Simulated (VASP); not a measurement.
Set up this calculation in VASP 6.6.1, as the native input.

```yaml
Task: single point
Functional: PBE
Potentials_or_basis: VASP PAW PBE potentials, release 64 (Ca_sv, Dy)
Cutoff: 690 eV
k_mesh: 4 × 4 × 4
Occupations: gaussian, width 0.2 eV
Spin: no spin polarisation
Dipole_correction: no
Second_try: not_converged
Further_INCAR_settings: ALGO = All; EDIFF = 1e-06; NBANDS = 38
```

The structure of Ca4Dy lies in POSCAR:

```
Ca4Dy
1.0
   -3.9181710730      3.9181710730      3.9181710730
    3.9181710730     -3.9181710730      3.9181710730
    3.9181710730      3.9181710730     -3.9181710730
Ca Dy
4 1
Direct
    0.5000000000      0.5000000000      0.5000000000
    0.0000000000      0.0000000000      0.5000000000
    0.0000000000      0.5000000000      0.0000000000
    0.5000000000      0.0000000000      0.0000000000
    0.0000000000      0.0000000000      0.0000000000
```

The cell was generated, and may not be a known phase.

These files were run (other wordings do the same):

INCAR

```
  ALGO = All
  EDIFF = 1E-6
  ENCUT = 690
  GGA = PE
  GGA_COMPAT = F
  ISEARCH = 1
  ISIF = 2
  ISMEAR = 0
  KPAR = 4
  LASPH = T
  LCHARG = F
  LMAXMIX = 6
  LREAL = F
  LWAVE = F
  NBANDS = 38
  NELM = 300
  PREC = Accurate
  SIGMA = 0.2
```

KPOINTS

```
k-points
0
Gamma
  4 4 4
```

Potentials or basis: VASP PAW PBE potentials, release 64 (Ca_sv, Dy).

Run with:

```bash
$ cat potpaw_PBE.64/Ca_sv/POTCAR potpaw_PBE.64/Dy/POTCAR > POTCAR
$ mpirun -np 4 vasp_std > vasp.out
```

Results of the run:

The pressure is 0.9 GPa. The band gap on the k mesh is zero (bands 30 and 31 overlap by 0.01 eV).

Caveat: spin-orbit coupling is left out, which moves the levels of the heavy elements; semilocal functionals describe open f shells poorly, which spoils levels, moments and volumes.

It took 10 min on 4 MPI ranks on Intel(R) Xeon(R) Platinum 8559C (Emerald Rapids) (shared host), peak memory 0.65 GiB a rank.
